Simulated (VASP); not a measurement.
## In4S3: single point with PBE

In4S3:

```
In S
1.0
     5.75712    0.00000    0.00000
     0.00000    5.75712    0.00000
     0.00000    0.00000    5.75712
In S
4 3
Cartesian
  4.0530 4.0530 4.0530
  1.7041 1.7041 4.0530
  1.7041 4.0530 1.7041
  4.0530 1.7041 1.7041
  0.0000 0.0000 2.8786
  2.8786 0.0000 0.0000
  0.0000 2.8786 0.0000
```

The cell was generated, and may not be a known phase.

| Property | Result |
| --- | --- |
| Program | VASP 6.6.1 |
| Task | single point |
| Functional | PBE |
| Potentials or basis | VASP PAW PBE potentials, release 64 (In_d, S) |
| Cutoff | 500 eV |
| k mesh | 3 × 3 × 3 |
| Occupations | gaussian, width 0.2 eV |
| Spin | no spin polarisation |
| Dipole correction | no |
| Further INCAR settings | ALGO = Normal; EDIFF = 1e-06; NBANDS = 44 |

```
Pressure               : -0.1 GPa
Largest force          : 0.048 eV/Å
Band gap on the k mesh : zero (bands 35 and 36 overlap by 0.50 eV)
```

Forces in eV/Å, atoms in the order of the input:
```
In  -0.027 -0.027 -0.027
In   0.027  0.027 -0.027
In   0.027 -0.027  0.027
In  -0.027  0.027  0.027
S    0.000  0.000  0.000
S    0.000  0.000  0.000
S    0.000  0.000  0.000
```

Levels at points of the mesh, in eV from the Fermi level:
```
           k point  band 32  band 33  band 34  band 35  band 36  band 37  band 38  band 39
(0.00, 0.00, 0.00)    -2.38    -2.38     0.41     0.41     0.55     0.55     0.55     1.59
```

Wall time 100 s on 1 thread of Intel Xeon 8481C, on a shared host, peak memory 0.25 GiB.

Caveat: the k points lie up to 0.36 Å⁻¹ apart; spin-orbit coupling is left out, which moves the levels of the heavy elements.
